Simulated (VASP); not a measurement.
# SnO2 (P1) in VASP: relaxation of the atoms with PBE

Aim: the relaxation of the atoms of SnO2 with PBE.

Everything below comes from runs of VASP 6.6.1. Logs are shortened: lines on timing, memory, paths and dates and some standing lists are left out, and cuts for length are marked.

## Step 1: The cell of the first run

The typed cell holds 12 atoms: a = 3.238 Å, b = 6.827 Å, c = 6.827 Å, α = 90.00°, β = 90.00°, γ = 90.00°.

## Step 2: Relaxation of the atoms, PBE

File INCAR:

```
PREC = Accurate
ENCUT = 520
EDIFF = 1E-7
ISMEAR = 0
SIGMA = 0.05
LREAL = F
LASPH = T
NELM = 60
ALGO = Normal
ISIF = 2
LWAVE = F
LCHARG = F
GGA = PE
IBRION = 2
NSW = 100
EDIFFG = -0.01
KPAR = 4
```

File KPOINTS:

```
regular mesh
0
Gamma
  8 4 4
```

File POSCAR:

```
SnO2
1.0
    0.0000000000      0.0000000000     -3.2379909406
    4.8277049961      4.8277049961      0.0000000000
    4.8277049961     -4.8277049961      0.0000000000
Sn O
4 8
Direct
    0.0170587771     -0.0038221754      0.0256402914
   -0.0170587771      0.5038221754      0.4743597086
    0.4957538968      0.4949056514     -0.0082026311
    0.5042461032      0.0050943486      0.5082026311
    0.0322665839      0.3117558980     -0.0331532212
   -0.0322665839      0.8014542746      0.5331532212
    0.5034568353      0.5084845449      0.7121529758
    0.4965431647     -0.0084845449      0.1746368516
   -0.0055453414      0.7069869197     -0.0133954005
    0.0055453414      0.1798029077      0.5133954005
    0.5138170598      0.4581589716      0.3119143511
    0.4861829402      0.0418410284      0.8012958215
```

Potentials or basis: VASP PAW PBE potentials, release 64 (Sn_d, O).

On the command line:

```bash
$ cat potpaw_PBE.64/Sn_d/POTCAR potpaw_PBE.64/O/POTCAR > POTCAR
$ mpirun -np 4 vasp_std > vasp.out
```

OUTCAR:

```text
PREC = Accurate
   ENCUT = 520
   EDIFF = 1E-7
   ISMEAR = 0
   LREAL = F
   LASPH = T
   NELM = 60
   ISIF = 2
   GGA = PE
   IBRION = 2
   NSW = 100
   EDIFFG = -0.01

 ion  position               nearest neighbor table
   1  0.017  0.996  0.026-   8 1.86   8 1.97   9 1.99  12 2.18   5 2.19  12 2.32   4 3.65   4 3.69
                             3 3.75
   2  0.983  0.504  0.474-  11 1.91  11 2.07   6 2.07  10 2.23   7 2.25   7 2.34   3 3.65   3 3.69
                             4 3.75
   3  0.496  0.495  0.992-   7 1.91   5 1.96   5 2.15   9 2.17   9 2.18  11 2.20   2 3.65   2 3.69
                             1 3.75
   4  0.504  0.005  0.508-  10 2.01  10 2.01  12 2.02   6 2.05   6 2.23   8 2.28   1 3.65   1 3.69
                             2 3.75
   5  0.032  0.312  0.967-   3 1.96   3 2.15   1 2.19
   6  0.968  0.801  0.533-   4 2.05   2 2.07   4 2.23
   7  0.503  0.508  0.712-   3 1.91   2 2.25   2 2.34
   8  0.497  0.992  0.175-   1 1.86   1 1.97   4 2.28
   9  0.994  0.707  0.987-   1 1.99   3 2.17   3 2.18
  10  0.006  0.180  0.513-   4 2.01   4 2.01   2 2.23
  11  0.514  0.458  0.312-   2 1.91   2 2.07   3 2.20
  12  0.486  0.042  0.801-   4 2.02   1 2.18   1 2.32

  LATTYP: Found a simple tetragonal cell.
 ALAT       =     6.8274058806
 C/A-ratio  =     0.4742637244

  Lattice vectors:

 A1 = (   4.8277049961,   4.8277049961,   0.0000000000)
 A2 = (   4.8277049961,  -4.8277049961,   0.0000000000)
 A3 = (   0.0000000000,   0.0000000000,  -3.2379909406)

Analysis of symmetry for initial positions (statically):
=====================================================================
 Subroutine PRICEL returns:
 Original cell was already a primitive cell.

 Routine SETGRP: Setting up the symmetry group for a
 simple tetragonal supercell.

 Subroutine GETGRP returns: Found  1 space group operations
 (whereof  1 operations were pure point group operations)
 out of a pool of 16 trial point group operations.

The static configuration has the point symmetry C_1 .

Analysis of symmetry for dynamics (positions and initial velocities):
=====================================================================
 Subroutine PRICEL returns:
 Original cell was already a primitive cell.

 Routine SETGRP: Setting up the symmetry group for a
 simple tetragonal supercell.

 Subroutine GETGRP returns: Found  1 space group operations
 (whereof  1 operations were pure point group operations)
 out of a pool of 16 trial point group operations.

The dynamic configuration has the point symmetry C_1 .

 Subroutine INISYM returns: Found  1 space group operations
 (whereof  1 operations are pure point group operations),
 and found     1 'primitive' translations

----------------------------------------------------------------------------------------

                                     Primitive cell

  volume of cell :     150.9340

  direct lattice vectors                    reciprocal lattice vectors
     0.000000000  0.000000000 -3.237990941     0.000000000  0.000000000 -0.308833477
     4.827704996  4.827704996  0.000000000     0.103568880  0.103568880  0.000000000
     4.827704996 -4.827704996  0.000000000     0.103568880 -0.103568880  0.000000000

  length of vectors
     3.237990941  6.827405881  6.827405881     0.308833477  0.146468515  0.146468515

  position of ions in fractional coordinates (direct lattice)
     0.017058777  0.996177825  0.025640291
     0.982941223  0.503822175  0.474359709
     0.495753897  0.494905651  0.991797369
     0.504246103  0.005094349  0.508202631
     0.032266584  0.311755898  0.966846779
     0.967733416  0.801454275  0.533153221
     0.503456835  0.508484545  0.712152976
     0.496543165  0.991515455  0.174636852
     0.994454659  0.706986920  0.986604599
     0.005545341  0.179802908  0.513395401
     0.513817060  0.458158972  0.311914351
     0.486182940  0.041841028  0.801295821

  ion indices of the primitive-cell ions
   primitive index   ion index
                 1           1
                 2           2
[... 24 lines left out ...]
     0.025892220 -0.025892220  0.000000000     0.000000000  0.000000000  0.250000000

  Length of vectors
     0.038604185  0.036617129  0.036617129

  Shift w.r.t. Gamma in fractional coordinates (k-lattice)
     0.000000000  0.000000000  0.000000000

 Subroutine IBZKPT returns following result:
 ===========================================

 Found     68 irreducible k-points:

 Following reciprocal coordinates:
            Coordinates               Weight
  0.000000  0.000000  0.000000      1.000000
  0.125000  0.000000  0.000000      2.000000
  0.250000  0.000000  0.000000      2.000000
  0.375000  0.000000  0.000000      2.000000
  0.500000  0.000000  0.000000      1.000000
  0.000000  0.250000  0.000000      2.000000
[... 16 lines left out ...]
  0.000000  0.000000  0.500000      1.000000
  0.125000  0.500000  0.000000      2.000000
 [... further k-points ...]
   k-points           NKPTS =     68   k-points in BZ     NKDIM =     68   number of bands    NBANDS=     62
   number of dos      NEDOS =    301   number of ions     NIONS =     12
   total plane-waves  NPLWV =  69984
   dimension x,y,z NGX =    24 NGY =   54 NGZ =   54
   dimension x,y,z NGXF=    48 NGYF=  108 NGZF=  108
   ions per type =               4   8
   NGX,Y,Z   is equivalent  to a cutoff of  12.32, 13.15, 13.15 a.u.
   NGXF,Y,Z  is equivalent  to a cutoff of  24.64, 26.30, 26.30 a.u.
 SYSTEM =  unknown system
   PREC   = accura    normal or accurate (medium, high low for compatibility)
   ISTART =      0    job   : 0-new  1-cont  2-samecut
   ICHARG =      2    charge: 1-file 2-atom 10-const
   ISPIN  =      1    spin polarized calculation?
   LNONCOLLINEAR =      F non collinear calculations
   LSORBIT =      F    spin-orbit coupling
   LASPH  =      T    aspherical Exc in radial PAW
   ENCUT  =  520.0 eV  38.22 Ry    6.18 a.u.   6.02 12.69 12.69*2*pi/ulx,y,z
   NELM   =     60;   NELMIN=  2; NELMDL= -5     # of ELM steps
   EDIFF  = 0.1E-06   stopping-criterion for ELM
   LREAL  =      F    real-space projection
   EDIFFG = -.1E-01   stopping-criterion for IOM
   NSW    =    100    number of steps for IOM
   IBRION =      2    ionic relax: 0-MD 1-quasi-New 2-CG
   NFREE  =      1    steps in history (QN), initial steepest desc. (CG)
   ISIF   =      2    stress and relaxation
   ISYM   =      2    0-nonsym 1-usesym 2-fastsym
   POTIM  = 0.5000    time-step for ionic-motion
   TEBEG  =    0.0;   TEEND  =   0.0 temperature during run
   PSTRESS=    0.0 pullay stress
   NELECT =     104.0000    total number of electrons
   NUPDOWN=      -1.0000    fix difference up-down
   EMIN   =  10.00;   EMAX   =-10.00  energy-range for DOS
   EFERMI =   0.00;   METHOD = LEGACY
   ISMEAR =     0;   SIGMA  =   0.05  broadening in eV -4-tet -1-fermi 0-gaus
   EFERMI_NEDOS =   21; number of points for ismear=-14 and -15
   IALGO  =     38    algorithm
   IMIX   =      4    mixing-type and parameters
     AMIX     =   0.40;   BMIX     =  1.00
     AMIX_MAG =   1.60;   BMIX_MAG =  1.00
  volume/ion in A,a.u.               =      12.58        84.88
  Fermi-wavevector in a.u.,A,eV,Ry     =   1.445962  2.732472 28.447149  2.090806
  Thomas-Fermi vector in A             =   2.564085
   LORBIT       =      0    0 simple, 1 ext, 2 COOP (PROOUT), +10 PAW based schemes
   GGA     = PE    functional components
   LHFCALC =     F    Hartree Fock is set to
   AEXX    =    0.0000 exact exchange contribution
   IVDW    =     0    specifies the selected vdW correction
   LEPSILON=     F    determine dielectric tensor
   LRPA    =     F    only Hartree local field effects (RPA)
 conjugate gradient relaxation of ions
 non-spin polarized calculation
 Gauss-broadening in eV      SIGMA  =   0.05
  energy-cutoff  :      520.00
  volume of cell :      150.93
 maximum number of plane-waves:      4116
   NGX = 13   NGY = 25   NGZ = 25

--------------------------------------- Ionic step        1  -------------------------------------------

 number of electron     103.9999992 magnetization

 Free energy of the ion-electron system (eV)
  ---------------------------------------------------
  ext. energy  EPLUGINS =         0.00000000
  ---------------------------------------------------
  free energy    TOTEN  =       -71.61252553 eV

  energy without entropy =      -71.61252552  energy(sigma->0) =      -71.61252552

------------------------ aborting loop because EDIFF is reached ----------------------------------------

  FORCE on cell =-STRESS in cart. coord.  units (eV):
  Direction    XX          YY          ZZ          XY          YZ          ZX
  --------------------------------------------------------------------------------------
  -------------------------------------------------------------------------------------
  Total        5.0853241      3.2889672     12.2707245     -1.0887135      1.6738973     -3.7670255
  in kB       53.9811514     34.9126688    130.2547934    -11.5567869     17.7685631    -39.9872985
  external PRESSURE =      73.0495379 kB  Pullay stress =       0.0000000 kB
[... 119 lines left out ...]
  FREE ENERGIE OF THE ION-ELECTRON SYSTEM (eV)
  ---------------------------------------------------
  free  energy   TOTEN  =       -74.1174406326 eV

  energy  without entropy=      -74.1174406326  energy(sigma->0) =      -74.11744063

[... ionic steps 4 to 26 ...]

--------------------------------------- Ionic step       27  -------------------------------------------

 number of electron     104.0000046 magnetization

------------------------ aborting loop because EDIFF is reached ----------------------------------------
[... 87 lines left out ...]
--------------------------------------- Ionic step       29  -------------------------------------------

 number of electron     104.0000046 magnetization

 Free energy of the ion-electron system (eV)
  ---------------------------------------------------
  ext. energy  EPLUGINS =         0.00000000
  ---------------------------------------------------
  free energy    TOTEN  =       -74.62240325 eV

  energy without entropy =      -74.62240325  energy(sigma->0) =      -74.62240325

 E-fermi :   5.7618     XC(G=0): -10.9758

 val. band max:        5.5310405984   @ k =   0.0000   0.0000   0.0000
 cond. band min:       6.1968060416   @ k =   0.0000   0.0000   0.0000
 fundamental gap:      0.6657654433
 Fermi energy:         5.7617895031

 k-point     1 :       0.0000    0.0000    0.0000
  band No.  band energies     occupation
      1     -15.5054      2.00000
      2     -15.2646      2.00000
      3     -15.2646      2.00000
      4     -14.8405      2.00000
      5     -14.6485      2.00000
      6     -14.6260      2.00000
[... 1549 lines left out ...]
     61      14.9762      0.00000
     62      14.9766      0.00000

 [... further k-points ...]

------------------------ aborting loop because EDIFF is reached ----------------------------------------

  FORCE on cell =-STRESS in cart. coord.  units (eV):
  Direction    XX          YY          ZZ          XY          YZ          ZX
  --------------------------------------------------------------------------------------
  -------------------------------------------------------------------------------------
  Total        0.4481450      0.4472222      0.7159996      0.0003769     -0.0005929      0.0009009
  in kB        4.7570978      4.7473025      7.6003974      0.0040011     -0.0062938      0.0095626
  external PRESSURE =       5.7015992 kB  Pullay stress =       0.0000000 kB
[... 27 lines left out ...]
  FREE ENERGIE OF THE ION-ELECTRON SYSTEM (eV)
  ---------------------------------------------------
  free  energy   TOTEN  =       -74.6224032504 eV

  energy  without entropy=      -74.6224032504  energy(sigma->0) =      -74.62240325

 reached required accuracy - stopping structural energy minimisation
```

Wall time 31 min (4 MPI ranks of Intel Xeon 6975P-C (Granite Rapids), shared host); peak memory 0.56 GiB.

Results:

| Property | Result |
| --- | --- |
| Free energy | -74.6224 eV |
| Energy gained by relaxing | 250.8 meV/atom |
| Ionic steps | 29 |
| Pressure after relaxing | 0.6 GPa |
| Largest force after relaxing | 0.004 eV/Å |
| Band gap on the k mesh | 0.67 eV |

Forces on the atoms (eV/Å):
```
Sn   0.002  0.000  0.001
Sn  -0.001  0.000 -0.002
Sn  -0.001 -0.003 -0.002
Sn   0.002  0.001  0.000
O    0.001  0.001  0.001
O   -0.002 -0.002  0.000
O    0.003  0.001  0.002
O    0.002  0.000  0.000
O   -0.002  0.000  0.000
O   -0.003  0.001  0.001
O    0.001  0.000  0.001
O   -0.001  0.001 -0.002
```

Stress tensor (GPa, compression positive):
```
0.48 0.00 0.00
0.00 0.47 0.00
0.00 0.00 0.76
```

The path:
```csv
step,energy change (eV),largest force (eV/Å),pressure (GPa)
1,0.0000,6.9040,7.30
2,-1.7534,4.5179,2.79
3,-2.5049,1.2491,0.75
4,-2.7367,0.7545,0.63
5,-2.7518,0.7608,0.79
6,-2.8694,0.5415,0.71
7,-2.9129,0.8103,0.81
8,-2.9710,0.4899,0.59
9,-2.9715,0.4127,0.60
10,-2.9956,0.2101,0.49
11,-2.9962,0.2128,0.48
12,-3.0024,0.1006,0.55
13,-3.0024,0.0975,0.55
14,-3.0048,0.0636,0.58
15,-3.0057,0.1039,0.62
16,-3.0073,0.0710,0.60
17,-3.0085,0.0607,0.58
18,-3.0085,0.0685,0.58
19,-3.0090,0.0416,0.56
20,-3.0090,0.0418,0.56
21,-3.0092,0.0324,0.56
22,-3.0095,0.0366,0.56
23,-3.0097,0.0201,0.57
24,-3.0098,0.0133,0.57
25,-3.0097,0.0442,0.58
26,-3.0098,0.0202,0.57
27,-3.0098,0.0133,0.57
28,-3.0099,0.0124,0.57
29,-3.0099,0.0039,0.57
```

Final structure:
```yaml
crystal:
  lattice:
    - [0.00000, 0.00000, -3.23799]
    - [4.82770, 4.82770, 0.00000]
    - [4.82770, -4.82770, 0.00000]
  atoms:
    - { symbol: Sn, position: [0.00000, 0.00002, 0.99998] }
    - { symbol: Sn, position: [0.00000, 0.50000, 0.49998] }
    - { symbol: Sn, position: [0.49996, 0.50004, 0.99996] }
    - { symbol: Sn, position: [0.50001, 0.00000, 0.49999] }
    - { symbol: O, position: [0.00001, 0.30647, 0.00001] }
    - { symbol: O, position: [0.99999, 0.80647, 0.50004] }
    - { symbol: O, position: [0.50003, 0.49991, 0.69351] }
    - { symbol: O, position: [0.50000, 0.99996, 0.19354] }
    - { symbol: O, position: [0.99998, 0.69357, 0.00001] }
    - { symbol: O, position: [0.00003, 0.19355, 0.50009] }
    - { symbol: O, position: [0.50002, 0.50000, 0.30643] }
    - { symbol: O, position: [0.49996, 0.00000, 0.80646] }
```

Levels at points of the mesh, in eV from the valence-band top:
| k point | band 50 | band 51 | band 52 | band 53 | band 54 | band 55 |
| --- | --- | --- | --- | --- | --- | --- |
| (0.00, 0.00, 0.00) | -0.74 | -0.74 | 0.00 | 0.67 | 4.27 | 4.27 |
| (0.50, 0.00, 0.00) | -0.92 | -0.78 | -0.78 | 4.34 | 4.34 | 5.58 |
| (0.00, 0.50, 0.00) | -0.79 | -0.45 | -0.45 | 2.79 | 2.79 | 4.91 |
| (0.00, 0.00, 0.50) | -0.79 | -0.45 | -0.45 | 2.79 | 2.79 | 4.91 |
| (0.50, 0.50, 0.00) | -1.06 | -0.97 | -0.97 | 5.08 | 5.08 | 5.61 |
| (0.50, 0.00, 0.50) | -1.06 | -0.97 | -0.97 | 5.08 | 5.08 | 5.61 |
| (0.00, 0.50, 0.50) | -0.61 | -0.61 | -0.61 | 3.88 | 3.88 | 3.88 |
| (0.50, 0.50, 0.50) | -0.75 | -0.75 | -0.75 | 5.84 | 5.84 | 5.84 |

Caveat: semilocal functionals underestimate gaps, and a narrow one can read as zero; spin-orbit coupling is left out, which moves the levels of the heavy elements.
